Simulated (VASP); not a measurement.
# Pt (P6_3/mmc) in VASP: further runs

The runs below take Pt through single point, with LDA.

Program: VASP 6.6.1. These are calculated values, not measurements. Logs are shortened: lines on timing, memory, paths and dates and some standing lists are left out, and cuts for length are marked.

## 1. The cell of the first run

The structure is hexagonal, space group P6_3/mmc (No. 194). Conventional cell: a = 2.748 Å, b = 2.748 Å, c = 4.746 Å, α = 90.00°, β = 90.00°, γ = 120.00°. Pt (site symmetry -6m2) has 12 Pt at 2.75 to 2.85 Å within 3.6 Å.

This isn't the form of Pt at room conditions, which is fcc.

## 2. Single point, LDA, collinear spin (15.52 Å³/atom)

Input file INCAR:

```
SYSTEM = Pt
  PREC = Accurate
  ENCUT = 570
  EDIFF = 1E-6
  ISMEAR = 0
  SIGMA = 0.15
  LREAL = .FALSE.
  LASPH = .TRUE.
  NELM = 200
  ALGO = Normal
  ISIF = 2
  LWAVE = .FALSE.
  LCHARG = .TRUE.
  ISPIN = 2
  MAGMOM = 0.5 0.5
  LORBIT = 11
  NUPDOWN = 1.0
  LMAXMIX = 4
  LELF = .TRUE.
  LVHAR = .TRUE.
  NBANDS = 29
  GGA_COMPAT = .FALSE.
```

Input file KPOINTS:

```
Automatic mesh
0
G
  21 21 10
  0 0 0
```

Input file POSCAR:

```
Pt
1.0
    2.7483013709      0.0000000000      0.0000000000
   -1.3741506854      2.3800988044      0.0000000000
    0.0000000000      0.0000000000      4.7455915265
Pt
2
Direct
    0.6666666667      0.3333333333      0.7500000000
    0.3333333333      0.6666666667      0.2500000000
```

Potentials or basis: VASP PAW LDA potentials, release 64 (Pt_sv_GW).

Command:

```sh
> cat potpaw_LDA.64/Pt_sv_GW/POTCAR > POTCAR
> mpirun -np 1 vasp_std > vasp.out
```

OUTCAR:

```text
SYSTEM = Pt
   PREC = Accurate
   ENCUT = 570
   EDIFF = 1E-6
   ISMEAR = 0
   LREAL = .FALSE.
   LASPH = .TRUE.
   NELM = 200
   ISIF = 2
   ISPIN = 2
   LORBIT = 11
   NUPDOWN = 1.0

 ion  position               nearest neighbor table
   1  0.667  0.333  0.750-   2 2.85   2 2.85   2 2.85   2 2.85   2 2.85   2 2.85
   2  0.333  0.667  0.250-   1 2.85   1 2.85   1 2.85   1 2.85   1 2.85   1 2.85

  LATTYP: Found a hexagonal cell.
 ALAT       =     2.7483013709
 C/A-ratio  =     1.7267362221

  Lattice vectors:

 A1 = (   2.7483013709,   0.0000000000,   0.0000000000)
 A2 = (  -1.3741506854,   2.3800988044,   0.0000000000)
 A3 = (   0.0000000000,   0.0000000000,   4.7455915265)

Analysis of symmetry for initial positions (statically):
=====================================================================
 Subroutine PRICEL returns:
 Original cell was already a primitive cell.

 Routine SETGRP: Setting up the symmetry group for a
 hexagonal supercell.

 Subroutine GETGRP returns: Found 24 space group operations
 (whereof 12 operations were pure point group operations)
 out of a pool of 24 trial point group operations.

The static configuration has the point symmetry D_3d.
 The point group associated with its full space group is D_6h.

Analysis of symmetry for dynamics (positions and initial velocities):
=====================================================================
 Subroutine PRICEL returns:
 Original cell was already a primitive cell.

 Routine SETGRP: Setting up the symmetry group for a
 hexagonal supercell.

 Subroutine GETGRP returns: Found 24 space group operations
 (whereof 12 operations were pure point group operations)
 out of a pool of 24 trial point group operations.

The dynamic configuration has the point symmetry D_3d.
 The point group associated with its full space group is D_6h.

Analysis of structural, dynamic, and magnetic symmetry:
=====================================================================
 Subroutine PRICEL returns:
 Original cell was already a primitive cell.

 Routine SETGRP: Setting up the symmetry group for a
 hexagonal supercell.

 Subroutine GETGRP returns: Found 24 space group operations
 (whereof 12 operations were pure point group operations)
 out of a pool of 24 trial point group operations.

The overall configuration has the point symmetry D_3d.
 The point group associated with its full space group is D_6h.

 Subroutine INISYM returns: Found 24 space group operations
 (whereof 12 operations are pure point group operations),
 and found     1 'primitive' translations

----------------------------------------------------------------------------------------

                                     Primitive cell

  volume of cell :      31.0420

  direct lattice vectors                    reciprocal lattice vectors
     2.748301371  0.000000000  0.000000000     0.363861115  0.210075312  0.000000000
    -1.374150685  2.380098804  0.000000000     0.000000000  0.420150625  0.000000000
     0.000000000  0.000000000  4.745591527     0.000000000  0.000000000  0.210721887

  length of vectors
     2.748301371  2.748301371  4.745591527     0.420150625  0.420150625  0.210721887

  position of ions in fractional coordinates (direct lattice)
     0.666666667  0.333333333  0.750000000
     0.333333333  0.666666667  0.250000000

  ion indices of the primitive-cell ions
   primitive index   ion index
                 1           1
                 2           2

----------------------------------------------------------------------------------------

 KPOINTS: Automatic mesh

Automatic generation of k-mesh.
 Grid dimensions read from file:
 generate k-points for:   21   21   10

 Generating k-lattice:

  Cartesian coordinates                     Fractional coordinates (reciprocal lattice)
     0.017326720  0.010003586  0.000000000     0.047619048  0.000000000  0.000000000
     0.000000000  0.020007173  0.000000000     0.000000000  0.047619048  0.000000000
     0.000000000  0.000000000  0.021072189     0.000000000  0.000000000  0.100000000

  Length of vectors
     0.020007173  0.020007173  0.021072189

  Shift w.r.t. Gamma in fractional coordinates (k-lattice)
     0.000000000  0.000000000  0.000000000

 Subroutine IBZKPT returns following result:
 ===========================================

 Found    288 irreducible k-points:

 Following reciprocal coordinates:
            Coordinates               Weight
  0.000000  0.000000  0.000000      1.000000
  0.047619  0.000000  0.000000      6.000000
  0.095238  0.000000  0.000000      6.000000
  0.142857 -0.000000  0.000000      6.000000
  0.190476  0.000000  0.000000      6.000000
  0.238095  0.000000  0.000000      6.000000
[... 16 lines left out ...]
  0.142857  0.095238  0.000000     12.000000
  0.190476  0.095238  0.000000     12.000000
 [... further k-points ...]
   k-points           NKPTS =    288   k-points in BZ     NKDIM =    288   number of bands    NBANDS=     29
   number of dos      NEDOS =    301   number of ions     NIONS =      2
   total plane-waves  NPLWV =  23040
   dimension x,y,z NGX =    24 NGY =   24 NGZ =   40
   dimension x,y,z NGXF=    48 NGYF=   48 NGZF=   80
   ions per type =               2
   NGX,Y,Z   is equivalent  to a cutoff of  14.52, 14.52, 14.01 a.u.
   NGXF,Y,Z  is equivalent  to a cutoff of  29.04, 29.04, 28.03 a.u.
 SYSTEM =  Pt
   PREC   = accura    normal or accurate (medium, high low for compatibility)
   ISTART =      0    job   : 0-new  1-cont  2-samecut
   ICHARG =      2    charge: 1-file 2-atom 10-const
   ISPIN  =      2    spin polarized calculation?
   LNONCOLLINEAR =      F non collinear calculations
   LSORBIT =      F    spin-orbit coupling
   LASPH  =      T    aspherical Exc in radial PAW
   ENCUT  =  570.0 eV  41.89 Ry    6.47 a.u.   5.35  5.35  9.24*2*pi/ulx,y,z
   NELM   =    200;   NELMIN=  2; NELMDL= -5     # of ELM steps
   EDIFF  = 0.1E-05   stopping-criterion for ELM
   LREAL  =      F    real-space projection
   EDIFFG = 0.1E-04   stopping-criterion for IOM
   NSW    =      0    number of steps for IOM
   IBRION =     -1    ionic relax: 0-MD 1-quasi-New 2-CG
   NFREE  =      0    steps in history (QN), initial steepest desc. (CG)
   ISIF   =      2    stress and relaxation
   ISYM   =      2    0-nonsym 1-usesym 2-fastsym
   POTIM  = 0.5000    time-step for ionic-motion
   TEBEG  =    0.0;   TEEND  =   0.0 temperature during run
   PSTRESS=    0.0 pullay stress
   NELECT =      36.0000    total number of electrons
   NUPDOWN=       1.0000    fix difference up-down
   EMIN   =  10.00;   EMAX   =-10.00  energy-range for DOS
   EFERMI =   0.00;   METHOD = LEGACY
   ISMEAR =     0;   SIGMA  =   0.15  broadening in eV -4-tet -1-fermi 0-gaus
   EFERMI_NEDOS =   21; number of points for ismear=-14 and -15
   IALGO  =     38    algorithm
   IMIX   =      4    mixing-type and parameters
     AMIX     =   0.40;   BMIX     =  1.00
     AMIX_MAG =   1.60;   BMIX_MAG =  1.00
  volume/ion in A,a.u.               =      15.52       104.74
  Fermi-wavevector in a.u.,A,eV,Ry     =   1.719989  3.250309 40.250979  2.958363
  Thomas-Fermi vector in A             =   2.796513
   LORBIT       =     11    0 simple, 1 ext, 2 COOP (PROOUT), +10 PAW based schemes
   GGA     = CA    functional components
   LHFCALC =     F    Hartree Fock is set to
   AEXX    =    0.0000 exact exchange contribution
   IVDW    =     0    specifies the selected vdW correction
   LEPSILON=     F    determine dielectric tensor
   LRPA    =     F    only Hartree local field effects (RPA)
 spin polarized calculation
 Gauss-broadening in eV      SIGMA  =   0.15
  energy-cutoff  :      570.00
  volume of cell :       31.04
 maximum number of plane-waves:       991
 NGX is ok and might be reduce to    24

 number of electron      36.0000000 magnetization       1.0000000

 Free energy of the ion-electron system (eV)
  ---------------------------------------------------
  ext. energy  EPLUGINS =         0.00000000
  ---------------------------------------------------
  free energy    TOTEN  =       -14.43719111 eV

  energy without entropy =      -14.40503949  energy(sigma->0) =      -14.42111530

 E-fermi :   9.8205     XC(G=0): -14.1834

 val. band max:       10.1039327527   @ k =   0.2857   0.1905   0.3000
 cond. band min:       9.8205551782   @ k =   0.1429   0.0476   0.2000
 fundamental gap:     -0.2833775745
 Fermi energy:        10.1046497997

 spin component 1

 k-point     1 :       0.0000    0.0000    0.0000
  band No.  band energies     occupation
      1     -88.3451      1.00000
      2     -88.3228      1.00000
      3     -42.8886      1.00000
      4     -42.6195      1.00000
      5     -42.6195      1.00000
      6     -42.5752      1.00000
[... 21 lines left out ...]
     28      32.2509      0.00000
     29      33.7312      0.00000
[... 705 lines left out ...]
 k-point    24 :       0.1905    0.0952    0.0000
  band No.  band energies     occupation
      1     -88.3288      1.00000
      2     -88.3122      1.00000
      3     -42.8164      1.00000
      4     -42.8087      1.00000
      5     -42.7804      1.00000
      6     -42.6778      1.00000
[... 21 lines left out ...]
     28      30.9816      0.00000
     29      31.8021      0.00000

 [... further k-points ...]

 spin component 2

 k-point     1 :       0.0000    0.0000    0.0000
  band No.  band energies     occupation
      1     -88.0931      1.00000
      2     -88.0708      1.00000
      3     -42.5952      1.00000
      4     -42.3220      1.00000
      5     -42.3220      1.00000
      6     -42.2775      1.00000
[... 21 lines left out ...]
     28      32.3566      0.00000
     29      33.8027      0.00000
[... 705 lines left out ...]
 k-point    24 :       0.1905    0.0952    0.0000
  band No.  band energies     occupation
      1     -88.0768      1.00000
      2     -88.0602      1.00000
      3     -42.5225      1.00000
      4     -42.5122      1.00000
      5     -42.4838      1.00000
      6     -42.3806      1.00000
[... 21 lines left out ...]
     28      31.1060      0.00000
     29      31.9446      0.00000

 [... further k-points ...]

------------------------ aborting loop because EDIFF is reached ----------------------------------------

  FORCE on cell =-STRESS in cart. coord.  units (eV):
  Direction    XX          YY          ZZ          XY          YZ          ZX
  --------------------------------------------------------------------------------------
  -------------------------------------------------------------------------------------
  Total       -1.9018538     -1.9018538     -2.5442142     -0.0000000     -0.0000000      0.0000000
  in kB      -98.1607820    -98.1607820   -131.3150667     -0.0000000     -0.0000000      0.0000000
  external PRESSURE =    -109.2122102 kB  Pullay stress =       0.0000000 kB

 VOLUME and BASIS-vectors are now :
 -----------------------------------------------------------------------------
  energy-cutoff  :      570.00
  volume of cell :       31.04
      direct lattice vectors                 reciprocal lattice vectors
     2.748301371  0.000000000  0.000000000     0.363861115  0.210075312  0.000000000
    -1.374150685  2.380098804  0.000000000     0.000000000  0.420150625  0.000000000
     0.000000000  0.000000000  4.745591527     0.000000000  0.000000000  0.210721887

 POSITION                                       TOTAL-FORCE (eV/Angst)
 -----------------------------------------------------------------------------------
      1.37415      0.79337      3.55919        -0.000000      0.000000      0.000000
     -0.00000      1.58673      1.18640         0.000000     -0.000000      0.000000
 -----------------------------------------------------------------------------------
    total drift:                               -0.000000      0.000000     -0.000000

  FREE ENERGIE OF THE ION-ELECTRON SYSTEM (eV)
  ---------------------------------------------------
  free  energy   TOTEN  =       -14.4371911130 eV

  energy  without entropy=      -14.4050394897  energy(sigma->0) =      -14.42111530

 total charge

# of ion       s       p       d       f       tot
--------------------------------------------------
    1        4.151   6.082   7.833   0.021  18.087
    2        4.151   6.082   7.833   0.021  18.087
--------------------------------------------------
tot          8.302  12.164  15.666   0.041  36.173

 magnetization (x)

# of ion       s       p       d       f       tot
--------------------------------------------------
    1        0.026   0.002   0.504   0.001   0.533
    2        0.026   0.002   0.504   0.001   0.533
--------------------------------------------------
tot          0.053   0.003   1.008   0.001   1.066
```

Run time: 2.8 min. Hardware: 1 thread of Intel Xeon 6975P-C (Granite Rapids), shared host; peak memory 0.47 GiB.

Results:

- Free energy: -14.4372 eV
- Pressure: -10.9 GPa
- Net moment: 1.00 μB per cell
- Site moments: Pt +0.53 μB

Caveat: the cell stands under tension; spin-orbit coupling is left out, which moves the levels of the heavy elements; the total moment is fixed, so each spin has its own Fermi level and the state may be an excited one.

(Continued in part 2 of 2.)
